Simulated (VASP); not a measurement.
A run of VASP 6.6.1 is set up as follows.

File POSCAR:

```
C
1.0
    0.0000000000      1.7801417069      1.7356381642
    1.7801417069      0.0000000000      1.7356381642
    1.7801417069      1.7801417069      0.0000000000
C
2
Direct
    0.5000000000      0.5000000000      0.5000000000
    0.7500000000      0.7500000000      0.7500000000
```

Contents of INCAR.step1:

```
SYSTEM = C
PREC = Accurate ; ENCUT = 1430
ISMEAR = 0 ; SIGMA = 0.05
LREAL = .False. ; LASPH = .True.
NELM = 120 ; NBANDS = 11
GGA = PE ; ALGO = Normal
EDIFF = 1E-5 ; LWAVE = .True.
LCHARG = .False. ; GGA_COMPAT = .False.
```

Contents of INCAR.step2:

```
SYSTEM = C
PREC = Accurate ; ENCUT = 1430
EDIFF = 1E-6 ; ISMEAR = 0
SIGMA = 0.05 ; LREAL = .False.
LASPH = .True. ; NELM = 120
ALGO = Normal ; ISIF = 2
LWAVE = .False. ; LCHARG = .False.
METAGGA = R2SCAN ; LMIXTAU = .True.
NBANDS = 11 ; ISTART = 1
GGA_COMPAT = .False.
```

File KPOINTS:

```
Automatic mesh
0
Gamma
  12 12 12
  0 0 0
```

Potentials or basis: VASP PAW PBE potentials, release 64 (C_h).

Launch:

```sh
$ cat potpaw_PBE.64/C_h/POTCAR > POTCAR
$ cp INCAR.step1 INCAR
$ mpirun -np 1 vasp_std > vasp.out
$ cp INCAR.step2 INCAR
$ mpirun -np 1 vasp_std > vasp.out
```

(1) Predict the band gap on the k mesh.

(2) Estimate the pressure.

Results:

(1) 3.77 eV (least direct gap 5.48 eV).

(2) 11.3 GPa.

Caveat: the cell differs from its parent crystal (strain +0.000 along x and y, -0.025 along z); the stress differs along the axes, from 3 to 28 GPa; the PAW data sets were made with another functional, which shifts forces and pressure a little.

The r2SCAN single point behind this (2 atoms in its input) took 2.1 min of wall time on one MPI rank of Intel Xeon Platinum 8488C (Sapphire Rapids). The host was shared with other jobs.
